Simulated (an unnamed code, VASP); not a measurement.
**One calculation of SnO2, two programs**

Contents of INCAR:

```
SYSTEM = SnO2
  PREC = Accurate
  ENCUT = 520
  EDIFF = 1E-6
  ISMEAR = 0
  SIGMA = 0.05
  LREAL = .False.
  LASPH = .True.
  NELM = 80
  ALGO = Normal
  ISIF = 2
  LWAVE = .False.
  LCHARG = .False.
  GGA = CA
  NBANDS = 35
```

File KPOINTS:

```
Automatic mesh
0
Gamma
  10 10 10
  0 0 0
```

Contents of POSCAR:

```
SnO2
1.0
   -1.9861130365      1.9861130365      4.6829543671
    1.9861130365     -1.9861130365      4.6829543671
    1.9861130365      1.9861130365     -4.6829543671
Sn O
2 4
Direct
    0.7500000000      0.2500000000      0.5000000000
    0.0000000000      0.0000000000      0.0000000000
    0.7969975834      0.7969975834      0.0000000000
    0.9530024166      0.4530024166      0.5000000000
    0.2030024166      0.2030024166      0.0000000000
    0.5469975834      0.0469975834      0.5000000000
```

Input for the unnamed code:

```yaml
crystal:
  lattice:
    - [-1.9861130365, 1.9861130365, 4.6829543671]
    - [1.9861130365, -1.9861130365, 4.6829543671]
    - [1.9861130365, 1.9861130365, -4.6829543671]
  atoms:
    - { symbol: Sn, position: [0.75, 0.25, 0.5] }
    - { symbol: Sn, position: [0.0, 0.0, 0.0] }
    - { symbol: O, position: [0.7969975834, 0.7969975834, 0.0] }
    - { symbol: O, position: [0.9530024166, 0.4530024166, 0.5] }
    - { symbol: O, position: [0.2030024166, 0.2030024166, 0.0] }
    - { symbol: O, position: [0.5469975834, 0.0469975834, 0.5] }
basis:
  ecutwfc: 420
kpoints:
  mp_grid: { grid: [10, 10, 10] }
hamiltonian:
  xc: lda
scf:
  occupations: { method: gaussian, width: 0.05 }
output:
  forces: true
  stress: true
  eigenvalues: true
```

Change from the starting cell: strain +0.000 along x and y, -0.080 along z, atoms carried along.

Alike in both runs: task single point; functional LDA; k mesh 10 × 10 × 10; occupations gaussian, width 0.05 eV; no spin polarisation.

```csv
,VASP,unnamed code
version,VASP 6.6.1,unnamed code
potentials or method,"VASP PAW LDA potentials, release 64 (Sn_d, O)","scalar-relativistic, plane waves, PAW"
plane-wave cutoff (eV),520,420
valence electrons in the cell,52,52
```

```csv
,VASP,unnamed code,unnamed code less VASP
gap on the k mesh at the Fermi level (eV),2.97,2.94,-0.028
least direct gap on the mesh (eV),3.57,3.54,-0.031
pressure (GPa),25.9,24.6,-1.30
"traceless stress, the component that is largest in VASP (GPa)",25.12,24.46,-0.668
rms of the force components (eV/Å),1.207,1.169,-0.0388
```

LDA's correlation is that of Perdew and Zunger in VASP and of Perdew and Wang (1992) in the unnamed code. Atom by atom the forces differ by 0.039 eV/Å (rms over components).

Run times:

|  | unnamed code | VASP |
| --- | --- | --- |
| wall time | 7 s | not given |
| run on | 2 threads | 1 core |
| processor | Intel Xeon Platinum 8375C (Ice Lake) | Intel Xeon Platinum 8488C (Sapphire Rapids) |
| launch command | `dft run input.yaml --threads 2 --pin off --max-ram 5120MiB --backend cpu --events-out ev --progress --plain --runs-dir out` | `mpirun -np 1 vasp_std > vasp.out` |

Each time is that of a single run on a shared host, so it is rough. A time includes anything else that the run computed. The unnamed code was a development build.
